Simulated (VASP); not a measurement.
# RbHg (Fm-3m) in VASP: single point with r2SCAN

Aim: the single point of RbHg with r2SCAN.

Program: VASP 6.6.1. These are calculated values, not measurements. Logs are shortened: lines on timing, memory, paths and dates and some standing lists are left out, and cuts for length are marked.

## Step 1: The cell of the first run

The structure is cubic, space group Fm-3m (No. 225). Conventional cell: a = 6.857 Å, b = 6.857 Å, c = 6.857 Å, α = 90.00°, β = 90.00°, γ = 90.00°. Within 4.5 Å of Rb (site symmetry m-3m) lie 6 Hg at 3.43 Å. Within 4.5 Å of Hg (site symmetry m-3m) lie 6 Rb at 3.43 Å.

## Step 2: Single point, r2SCAN

The input, POSCAR:

```
RbHg
1.0
    0.0000000000      3.4284190000      3.4284190000
    3.4284190000      0.0000000000      3.4284190000
    3.4284190000      3.4284190000      0.0000000000
Rb Hg
1 1
Direct
    0.0000000000      0.0000000000      0.0000000000
    0.5000000000      0.5000000000      0.5000000000
```

The input, INCAR.step1:

```
SYSTEM = RbHg
ALGO = Normal ; EDIFF = 1E-5
ENCUT = 550 ; GGA = PE
GGA_COMPAT = .FALSE. ; ISMEAR = -1
LASPH = .TRUE. ; LCHARG = .FALSE.
LREAL = .FALSE. ; LWAVE = .TRUE.
NBANDS = 18 ; NELM = 120
PREC = Accurate ; SIGMA = 0.0564
```

The input, INCAR.step2:

```
SYSTEM = RbHg
ALGO = Normal ; EDIFF = 1E-6
ENCUT = 550 ; GGA_COMPAT = .FALSE.
ISIF = 2 ; ISMEAR = -1
ISTART = 1 ; LASPH = .TRUE.
LCHARG = .FALSE. ; LMIXTAU = .TRUE.
LREAL = .FALSE. ; LWAVE = .FALSE.
METAGGA = R2SCAN ; NBANDS = 18
NELM = 120 ; PREC = Accurate
SIGMA = 0.0564
```

The input, KPOINTS:

```
k-points
0
G
  9 9 9
  0 0 0
```

Potentials or basis: VASP PAW PBE potentials, release 64 (Rb_sv, Hg).

Started as:

```bash
> cat potpaw_PBE.64/Rb_sv/POTCAR potpaw_PBE.64/Hg/POTCAR > POTCAR
> cp INCAR.step1 INCAR
> mpirun -np 1 vasp_std > vasp.out
> cp INCAR.step2 INCAR
> mpirun -np 1 vasp_std > vasp.out
```

OUTCAR:

```text
SYSTEM = RbHg
   EDIFF = 1E-6
   ENCUT = 550
   ISIF = 2
   ISMEAR = -1
   ISTART = 1
   LASPH = .TRUE.
   LREAL = .FALSE.
   METAGGA = R2SCAN
   NELM = 120
   PREC = Accurate

 ion  position               nearest neighbor table
   1  0.000  0.000  0.000-   2 3.43   2 3.43   2 3.43   2 3.43   2 3.43   2 3.43
   2  0.500  0.500  0.500-   1 3.43   1 3.43   1 3.43   1 3.43   1 3.43   1 3.43

  LATTYP: Found a face centered cubic cell.
 ALAT       =     6.8568380000

  Lattice vectors:

 A1 = (   0.0000000000,   3.4284190000,   3.4284190000)
 A2 = (   3.4284190000,   0.0000000000,   3.4284190000)
 A3 = (   3.4284190000,   3.4284190000,   0.0000000000)

Analysis of symmetry for initial positions (statically):
=====================================================================
 Subroutine PRICEL returns:
 Original cell was already a primitive cell.

 Routine SETGRP: Setting up the symmetry group for a
 face centered cubic supercell.

 Subroutine GETGRP returns: Found 48 space group operations
 (whereof 48 operations were pure point group operations)
 out of a pool of 48 trial point group operations.

The static configuration has the point symmetry O_h .

Analysis of symmetry for dynamics (positions and initial velocities):
=====================================================================
 Subroutine PRICEL returns:
 Original cell was already a primitive cell.

 Routine SETGRP: Setting up the symmetry group for a
 face centered cubic supercell.

 Subroutine GETGRP returns: Found 48 space group operations
 (whereof 48 operations were pure point group operations)
 out of a pool of 48 trial point group operations.

The dynamic configuration has the point symmetry O_h .

 Subroutine INISYM returns: Found 48 space group operations
 (whereof 48 operations are pure point group operations),
 and found     1 'primitive' translations

----------------------------------------------------------------------------------------

                                     Primitive cell

  volume of cell :      80.5957

  direct lattice vectors                    reciprocal lattice vectors
     0.000000000  3.428419000  3.428419000    -0.145839817  0.145839817  0.145839817
     3.428419000  0.000000000  3.428419000     0.145839817 -0.145839817  0.145839817
     3.428419000  3.428419000  0.000000000     0.145839817  0.145839817 -0.145839817

  length of vectors
     4.848516647  4.848516647  4.848516647     0.252601973  0.252601973  0.252601973

  position of ions in fractional coordinates (direct lattice)
     0.000000000  0.000000000  0.000000000
     0.500000000  0.500000000  0.500000000

  ion indices of the primitive-cell ions
   primitive index   ion index
                 1           1
                 2           2

----------------------------------------------------------------------------------------

 KPOINTS: k-points

Automatic generation of k-mesh.
 Grid dimensions read from file:
 generate k-points for:    9    9    9

 Generating k-lattice:

  Cartesian coordinates                     Fractional coordinates (reciprocal lattice)
    -0.016204424  0.016204424  0.016204424     0.111111111  0.000000000  0.000000000
     0.016204424 -0.016204424  0.016204424     0.000000000  0.111111111  0.000000000
     0.016204424  0.016204424 -0.016204424     0.000000000  0.000000000  0.111111111

  Length of vectors
     0.028066886  0.028066886  0.028066886

  Shift w.r.t. Gamma in fractional coordinates (k-lattice)
     0.000000000  0.000000000  0.000000000

 Subroutine IBZKPT returns following result:
 ===========================================

 Found     35 irreducible k-points:

 Following reciprocal coordinates:
            Coordinates               Weight
  0.000000  0.000000  0.000000      1.000000
  0.111111  0.000000  0.000000      8.000000
  0.222222  0.000000  0.000000      8.000000
  0.333333  0.000000  0.000000      8.000000
  0.444444  0.000000  0.000000      8.000000
  0.111111  0.111111  0.000000      6.000000
[... 16 lines left out ...]
 -0.333333  0.333333  0.000000     12.000000
  0.444444  0.444444  0.000000      6.000000
 [... further k-points ...]
   k-points           NKPTS =     35   k-points in BZ     NKDIM =     35   number of bands    NBANDS=     18
   number of dos      NEDOS =    301   number of ions     NIONS =      2
   total plane-waves  NPLWV =  64000
   dimension x,y,z NGX =    40 NGY =   40 NGZ =   40
   dimension x,y,z NGXF=    80 NGYF=   80 NGZF=   80
   ions per type =               1   1
   NGX,Y,Z   is equivalent  to a cutoff of  13.72, 13.72, 13.72 a.u.
   NGXF,Y,Z  is equivalent  to a cutoff of  27.43, 27.43, 27.43 a.u.
 SYSTEM =  RbHg
   PREC   = accura    normal or accurate (medium, high low for compatibility)
   ISTART =      1    job   : 0-new  1-cont  2-samecut
   ICHARG =      0    charge: 1-file 2-atom 10-const
   ISPIN  =      1    spin polarized calculation?
   LNONCOLLINEAR =      F non collinear calculations
   LSORBIT =      F    spin-orbit coupling
   LASPH  =      T    aspherical Exc in radial PAW
   ENCUT  =  550.0 eV  40.42 Ry    6.36 a.u.   9.27  9.27  9.27*2*pi/ulx,y,z
   NELM   =    120;   NELMIN=  2; NELMDL=  0     # of ELM steps
   EDIFF  = 0.1E-05   stopping-criterion for ELM
   LREAL  =      F    real-space projection
   EDIFFG = 0.1E-04   stopping-criterion for IOM
   NSW    =      0    number of steps for IOM
   IBRION =     -1    ionic relax: 0-MD 1-quasi-New 2-CG
   NFREE  =      0    steps in history (QN), initial steepest desc. (CG)
   ISIF   =      2    stress and relaxation
   ISYM   =      2    0-nonsym 1-usesym 2-fastsym
   POTIM  = 0.5000    time-step for ionic-motion
   TEBEG  =    0.0;   TEEND  =   0.0 temperature during run
   PSTRESS=    0.0 pullay stress
   NELECT =      21.0000    total number of electrons
   NUPDOWN=      -1.0000    fix difference up-down
   EMIN   =  10.00;   EMAX   =-10.00  energy-range for DOS
   EFERMI =   0.00;   METHOD = LEGACY
   ISMEAR =    -1;   SIGMA  =   0.06  broadening in eV -4-tet -1-fermi 0-gaus
   EFERMI_NEDOS =   21; number of points for ismear=-14 and -15
   IALGO  =     38    algorithm
   IMIX   =      4    mixing-type and parameters
     AMIX     =   0.40;   BMIX     =  1.00
     AMIX_MAG =   1.60;   BMIX_MAG =  1.00
  volume/ion in A,a.u.               =      40.30       271.94
  Fermi-wavevector in a.u.,A,eV,Ry     =   1.045628  1.975951 14.875777  1.093339
  Thomas-Fermi vector in A             =   2.180432
   LORBIT       =      0    0 simple, 1 ext, 2 COOP (PROOUT), +10 PAW based schemes
   METAGGA = R2SCAN    functional components
   LHFCALC =     F    Hartree Fock is set to
   AEXX    =    0.0000 exact exchange contribution
   IVDW    =     0    specifies the selected vdW correction
   LEPSILON=     F    determine dielectric tensor
   LRPA    =     F    only Hartree local field effects (RPA)
 non-spin polarized calculation
  energy-cutoff  :      550.00
  volume of cell :       80.60
 maximum number of plane-waves:      2397
 NGX is ok and might be reduce to    40

 number of electron      21.0000000 magnetization

 Free energy of the ion-electron system (eV)
  ---------------------------------------------------
  ext. energy  EPLUGINS =         0.00000000
  ---------------------------------------------------
  free energy    TOTEN  =       -63.38751526 eV

  energy without entropy =      -63.36522890  energy(sigma->0) =      -63.37637208

 E-fermi :   1.5255     XC(G=0):  -8.3099

 val. band max:        1.5162507567   @ k =  -0.3333   0.3333   0.0000
 cond. band min:       1.5407034217   @ k =  -0.2222   0.2222   0.0000
 fundamental gap:      0.0244526650
 Fermi energy:         1.5254509303

 k-point     1 :       0.0000    0.0000    0.0000
  band No.  band energies     occupation
      1     -27.6981      2.00000
      2     -11.2475      2.00000
      3     -11.2475      2.00000
      4     -11.2475      2.00000
      5      -6.5063      2.00000
      6      -6.5063      2.00000
[... 10 lines left out ...]
     17       7.1782      0.00000
     18       7.5933      0.00000

 k-point     2 :       0.1111    0.0000    0.0000
  band No.  band energies     occupation
      1     -27.6970      2.00000
      2     -11.2784      2.00000
      3     -11.2551      2.00000
      4     -11.2551      2.00000
      5      -6.4892      2.00000
      6      -6.4892      2.00000
[... 10 lines left out ...]
     17       8.2168      0.00000
     18       8.2208      0.00000

 k-point     3 :       0.2222    0.0000    0.0000
  band No.  band energies     occupation
      1     -27.6942      2.00000
      2     -11.3542      2.00000
      3     -11.2743      2.00000
      4     -11.2743      2.00000
      5      -6.4528      2.00000
      6      -6.4477      2.00000
[... 10 lines left out ...]
     17       9.4582      0.00000
     18       9.4605      0.00000

 k-point     4 :       0.3333    0.0000    0.0000
  band No.  band energies     occupation
      1     -27.6911      2.00000
      2     -11.4365      2.00000
      3     -11.2959      2.00000
      4     -11.2959      2.00000
      5      -6.4393      2.00000
      6      -6.4231      2.00000
[... 10 lines left out ...]
     17       8.9816      0.00000
     18      10.4621      0.00000

 k-point     5 :       0.4444    0.0000    0.0000
  band No.  band energies     occupation
      1     -27.6890      2.00000
      2     -11.4882      2.00000
      3     -11.3098      2.00000
      4     -11.3098      2.00000
      5      -6.4300      2.00000
      6      -6.4095      2.00000
[... 10 lines left out ...]
     17       8.0089      0.00000
     18       9.9990      0.00000

 k-point     6 :       0.1111    0.1111    0.0000
  band No.  band energies     occupation
      1     -27.6966      2.00000
      2     -11.2890      2.00000
      3     -11.2559      2.00000
      4     -11.2559      2.00000
      5      -6.5016      2.00000
      6      -6.4742      2.00000
[... 10 lines left out ...]
     17       7.4993      0.00000
     18       7.6849      0.00000

 k-point     7 :       0.2222    0.1111    0.0000
  band No.  band energies     occupation
      1     -27.6945      2.00000
      2     -11.3427      2.00000
      3     -11.2723      2.00000
      4     -11.2698      2.00000
      5      -6.4810      2.00000
      6      -6.4730      2.00000
[... 10 lines left out ...]
     17       8.4993      0.00000
     18       8.5394      0.00000

 k-point     8 :       0.3333    0.1111    0.0000
  band No.  band energies     occupation
      1     -27.6915      2.00000
      2     -11.4117      2.00000
      3     -11.2965      2.00000
      4     -11.2901      2.00000
      5      -6.4592      2.00000
      6      -6.4377      2.00000
[... 10 lines left out ...]
     17       9.1669      0.00000
     18       9.5278      0.00000
[... 229 lines left out ...]
     17       8.3924      0.00000
     18       8.4055      0.00000

 k-point    20 :       0.3333    0.3333    0.0000
  band No.  band energies     occupation
      1     -27.6894      2.00000
      2     -11.4118      2.00000
      3     -11.2983      2.00000
      4     -11.2983      2.00000
      5      -6.5076      2.00000
      6      -6.4761      2.00000
[... 10 lines left out ...]
     17       8.8652      0.00000
     18       8.8652      0.00000

 k-point    21 :       0.4444    0.3333    0.0000
  band No.  band energies     occupation
      1     -27.6879      2.00000
      2     -11.4172      2.00000
      3     -11.3192      2.00000
      4     -11.3084      2.00000
      5      -6.5040      2.00000
      6      -6.4575      2.00000
[... 10 lines left out ...]
     17       8.8772      0.00000
     18       9.0826      0.00000

 k-point    22 :      -0.4444    0.3333    0.0000
  band No.  band energies     occupation
      1     -27.6870      2.00000
      2     -11.4068      2.00000
      3     -11.3586      2.00000
      4     -11.3167      2.00000
      5      -6.4801      2.00000
      6      -6.4620      2.00000
[... 10 lines left out ...]
     17       9.1963      0.00000
     18       9.3486      0.00000

 k-point    23 :      -0.3333    0.3333    0.0000
  band No.  band energies     occupation
      1     -27.6871      2.00000
      2     -11.4118      2.00000
      3     -11.3711      2.00000
      4     -11.3192      2.00000
      5      -6.4570      2.00000
      6      -6.4461      2.00000
[... 10 lines left out ...]
     17       9.0604      0.00000
     18       9.5689      0.00000

 k-point    24 :       0.4444    0.4444    0.0000
  band No.  band energies     occupation
      1     -27.6872      2.00000
      2     -11.4184      2.00000
      3     -11.3117      2.00000
      4     -11.3117      2.00000
      5      -6.5192      2.00000
      6      -6.4851      2.00000
[... 10 lines left out ...]
     17       8.8721      0.00000
     18       8.8721      0.00000

 [... further k-points ...]

------------------------ aborting loop because EDIFF is reached ----------------------------------------

  FORCE on cell =-STRESS in cart. coord.  units (eV):
  Direction    XX          YY          ZZ          XY          YZ          ZX
  --------------------------------------------------------------------------------------
  -------------------------------------------------------------------------------------
  Total        1.1959166      1.1959166      1.1959166      0.0000000     -0.0000000     -0.0000000
  in kB       23.7738648     23.7738648     23.7738648      0.0000000     -0.0000000     -0.0000000
  external PRESSURE =      23.7738648 kB  Pullay stress =       0.0000000 kB

 VOLUME and BASIS-vectors are now :
 -----------------------------------------------------------------------------
  energy-cutoff  :      550.00
  volume of cell :       80.60
      direct lattice vectors                 reciprocal lattice vectors
     0.000000000  3.428419000  3.428419000    -0.145839817  0.145839817  0.145839817
     3.428419000  0.000000000  3.428419000     0.145839817 -0.145839817  0.145839817
     3.428419000  3.428419000  0.000000000     0.145839817  0.145839817 -0.145839817

 POSITION                                       TOTAL-FORCE (eV/Angst)
 -----------------------------------------------------------------------------------
      0.00000      0.00000      0.00000         0.000000     -0.000000      0.000000
      3.42842      3.42842      3.42842        -0.000000      0.000000     -0.000000
 -----------------------------------------------------------------------------------
    total drift:                                0.000000     -0.000000      0.000000

  FREE ENERGIE OF THE ION-ELECTRON SYSTEM (eV)
  ---------------------------------------------------
  free  energy   TOTEN  =       -63.3875152625 eV

  energy  without entropy=      -63.3652288958  energy(sigma->0) =      -63.37637208
```

Wall time 2.7 min (1 thread of Intel Xeon 8481C, shared host); peak memory 0.29 GiB.

What came out:

```yaml
Free_energy: -63.3875 eV
Pressure: 2.4 GPa
Band_gap_on_the_k_mesh: zero (an odd number of electrons rules out a gap without spin polarisation)
```

Caveat: the PAW data sets were made with another functional, which shifts forces and pressure a little; spin-orbit coupling is left out, which moves the levels of the heavy elements.

The gap in the log of VASP goes by the Fermi energy; the results here count the filled bands.